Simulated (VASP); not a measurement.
## InGaP2: single point with PBEsol

Crystal: InGaP2.

```
Ga P In
1.0
     4.00433    0.00000    0.00000
     0.00000    4.00433    0.00000
     0.00000    0.00000    5.71260
Ga P In
1 2 1
Direct
  0.00000 0.00000 0.00000
  0.00000 0.50000 0.22865
  0.50000 0.00000 0.77135
  0.50000 0.50000 0.50000
```

- Program: VASP 6.6.1
- Task: single point
- Functional: PBEsol
- Potentials or basis: VASP PAW PBE potentials, release 64 (Ga_d, P, In_d)
- Cutoff: 500 eV
- k mesh: 4 × 4 × 2
- Occupations: gaussian, width 0.01 eV
- Spin: no spin polarisation

| Property | Result |
| --- | --- |
| Pressure | -0.9 GPa |
| Largest force | 0.011 eV/Å |
| Band gap on the k mesh | 0.83 eV |

Forces in eV/Å, atoms in the order of the input:
```
Ga   0.000  0.000  0.000
P    0.000  0.000 -0.011
P    0.000  0.000  0.011
In   0.000  0.000  0.000
```

Stress tensor (GPa, compression positive):
```
-0.55  0.00  0.00
 0.00 -0.55  0.00
 0.00  0.00 -1.46
```

Levels at points of the mesh, in eV from the valence-band top:
| k point | band 15 | band 16 | band 17 | band 18 | band 19 | band 20 | band 21 | band 22 |
| --- | --- | --- | --- | --- | --- | --- | --- | --- |
| (0.00, 0.00, 0.00) | -2.59 | -0.21 | 0.00 | 0.00 | 0.83 | 1.63 | 1.96 | 3.89 |
| (0.50, 0.00, 0.00) | -3.32 | -3.05 | -1.49 | -0.84 | 2.36 | 3.51 | 4.80 | 5.11 |
| (0.50, 0.50, 0.00) | -2.73 | -2.55 | -2.55 | -2.35 | 1.52 | 1.52 | 1.69 | 2.07 |
| (0.00, 0.00, 0.50) | -1.95 | -1.95 | -1.22 | -1.22 | 2.02 | 2.06 | 3.17 | 3.60 |
| (0.50, 0.00, 0.50) | -1.46 | -1.13 | -1.09 | -0.73 | 1.09 | 1.59 | 4.25 | 4.64 |
| (0.50, 0.50, 0.50) | -3.37 | -3.25 | -3.22 | -3.22 | 4.32 | 4.32 | 4.37 | 4.47 |

It took 31 s on 1 thread of Intel Xeon 8481C, on a shared host, peak memory 0.2 GiB.

Caveat: the k points lie up to 0.55 Å⁻¹ apart; the PAW data sets were made with another functional, which shifts forces and pressure a little; spin-orbit coupling is left out, which moves the levels of the heavy elements. A k mesh can miss the band edges.
